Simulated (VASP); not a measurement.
Ti8O16F (a cell with a defect): single point with LDA

Ti8O16F (a cell with a defect):

```
Ti O F
1.0
     0.00000   -7.59701    0.00000
     7.59701    0.00000    0.00000
    -1.89925    1.89925    4.85157
Ti O F
8 16 1
Direct
  0.99511 0.00263 0.00462
  0.38134 0.13495 0.51236
  0.00775 0.50921 0.00324
  0.38270 0.63767 0.52577
  0.50372 0.02483 0.01718
  0.88053 0.11958 0.51127
  0.46517 0.51534 0.01153
  0.87536 0.61211 0.48253
  0.51624 0.24323 0.94339
  0.10308 0.08497 0.40371
  0.27508 0.04604 0.09871
  0.40974 0.40089 0.59140
  0.47787 0.73441 0.92385
  0.10712 0.57625 0.42008
  0.27889 0.63895 0.16025
  0.39965 0.91611 0.62286
  0.94443 0.22140 0.91620
  0.60442 0.09204 0.42692
  0.77384 0.01451 0.10130
  0.88472 0.39080 0.58146
  0.96334 0.72387 0.90337
  0.59650 0.59735 0.41097
  0.77879 0.54007 0.09566
  0.91028 0.89187 0.58780
  0.21400 0.34802 0.85854
```

```json
{
  "Program": "VASP 6.6.1",
  "Task": "single point",
  "Functional": "LDA",
  "Potentials or basis": "VASP PAW LDA potentials, release 64 (Ti_sv, O, F)",
  "Cutoff": "520 eV",
  "k mesh": "1 × 1 × 1, shifted",
  "Occupations": "fermi-dirac, width 0.01 eV",
  "Spin": "no spin polarisation",
  "Dipole correction": "no",
  "Charge": "-1",
  "Further INCAR settings": "ALGO = Normal; EDIFF = 1e-06; NBANDS = 118; NELECT = 200.0"
}
```

```yaml
Largest_force: 0.393 eV/Å
```

Forces in eV/Å, atoms in the order of the input:
```
Ti   0.002  0.039  0.012
Ti  -0.012 -0.026 -0.007
Ti   0.008 -0.018 -0.044
Ti   0.025  0.004 -0.024
Ti  -0.035 -0.025 -0.012
Ti  -0.005  0.032  0.000
Ti  -0.005  0.034 -0.027
Ti   0.000 -0.004  0.030
O   -0.016  0.216 -0.177
O    0.069  0.014 -0.114
O   -0.035 -0.034  0.180
O    0.008  0.111  0.187
O   -0.036  0.055 -0.186
O    0.114  0.026 -0.167
O   -0.392 -0.027  0.021
O    0.020 -0.037  0.145
O   -0.032 -0.176 -0.201
O    0.076  0.019 -0.169
O    0.070 -0.022  0.175
O    0.005 -0.106  0.187
O   -0.033 -0.052 -0.131
O    0.021  0.047 -0.172
O   -0.061 -0.078  0.217
O    0.028  0.043  0.162
F    0.217 -0.034  0.115
```

Levels at points of the mesh, in eV from the Fermi level:
| k point | band 98 | band 99 | band 100 | band 101 | band 102 | band 103 |
| --- | --- | --- | --- | --- | --- | --- |
| (0.25, 0.25, 0.25) | -0.43 | -0.34 | -0.26 | 2.49 | 2.58 | 2.76 |

It took 67 s on 1 thread of Intel Xeon 8481C (shared host), peak memory 0.3 GiB.

Caveat: the k points lie up to 1.28 Å⁻¹ apart, too coarse for converged energies, forces and pressures; the cell carries a net charge on a neutralising background, which shifts energy and pressure; the cell is charged against a uniform background, so pressure and absolute levels hang on convention.
